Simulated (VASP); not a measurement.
A run of VASP 6.6.1 is set up as follows.

Contents of INCAR:

```
PREC = Accurate
ENCUT = 520
EDIFF = 1E-8
ISMEAR = 0
SIGMA = 0.01
LREAL = False
LASPH = True
NELM = 60
ALGO = Normal
ISIF = 2
LWAVE = False
LCHARG = True
GGA = PE
NBANDS = 11
IBRION = 8
NSW = 1
LEPSILON = True
```

Contents of KPOINTS:

```
regular mesh
0
Gamma
  12 12 8
```

POSCAR

```
BN
1.0
    2.5080409239      0.0000000000      0.0000000000
   -1.2467107647      2.1762310413      0.0000000000
   -0.6306650796     -1.0881155206      3.0225400000
N B
1 1
Direct
    0.6685060000      0.3323850000      0.9849990000
    0.9796430000      0.9834990000      0.0018060000
```

Potentials or basis: VASP PAW PBE potentials, release 64 (N, B).

Run with:

```bash
$ cat potpaw_PBE.64/N/POTCAR potpaw_PBE.64/B/POTCAR > POTCAR
$ mpirun -np 1 vasp_std > vasp.out
```

(1) Predict the electronic dielectric tensor (diagonal).

(2) Estimate the Born charges (mean of the diagonal).

(3) What does it give for the highest phonon frequency at Γ, LO-TO splitting left out?

## Answers

(1) 4.95, 5.45, 3.08.

(2) N -2.12; B +2.12 e.

(3) 1482 cm⁻¹.

Caveat: the cell stands under pressure or tension, which shifts response properties.

Time and hardware: the PBE phonon run behind this took 12 min (wall time) on one MPI rank of AMD EPYC 9R45 (Zen 5). The host was shared, so the time is rough.
